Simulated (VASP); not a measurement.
Write the native input for VASP 6.6.1 that does the following.

* Task: electric field gradients
* Functional: PBE
* Potentials or basis: VASP PAW PBE potentials, release 64 (Gd)
* Cutoff: 520 eV
* k mesh: 13 × 13 × 13
* Occupations: fermi-dirac, width 0.05 eV
* Spin: collinear spin, ferromagnetic start
* Starting moments: [7.0] μB
* Dipole correction: no
* Further INCAR settings: ALGO = Normal; EDIFF = 1e-08; NBANDS = 19

The structure of Gd lies in POSCAR:

```
Gd
1.0
   -2.0363671221      2.0363671221      2.0363671221
    2.0363671221     -2.0363671221      2.0363671221
    2.0363671221      2.0363671221     -2.0363671221
Gd
1
Direct
    0.0000000000      0.0000000000      0.0000000000
```

This isn't the form of Gd at room conditions, which is hcp.

These files were run (other wordings do the same):

INCAR

```
SYSTEM = Gd
ALGO = Normal ; EDIFF = 1E-8
ENCUT = 520 ; GGA = PE
ISIF = 2 ; ISMEAR = -1
ISPIN = 2 ; LASPH = .True.
LCHARG = .False. ; LEFG = .True.
LMAXMIX = 6 ; LORBIT = 11
LREAL = .False. ; LWAVE = .False.
MAGMOM = 7 ; NBANDS = 19
NELM = 150 ; PREC = Accurate
SIGMA = 0.05
```

KPOINTS

```
k-points
0
Gamma
  13 13 13
  0 0 0
```

Potentials or basis: VASP PAW PBE potentials, release 64 (Gd).

Run with:

```console
$ cat potpaw_PBE.64/Gd/POTCAR > POTCAR
$ mpirun -np 1 vasp_std > vasp.out
```

It gave:

The pressure is -0.6 GPa and the net moment is 7.65 μB per cell. The site moments are Gd +7.01 μB and the largest electric field gradient by atom is zero within the noise of the run. The valence electrons inside the program's atomic spheres are Gd 15.19.

It took 3.2 min on 1 thread of Intel(R) Xeon(R) Platinum 8559C (Emerald Rapids), on a shared host, peak memory 0.25 GiB.
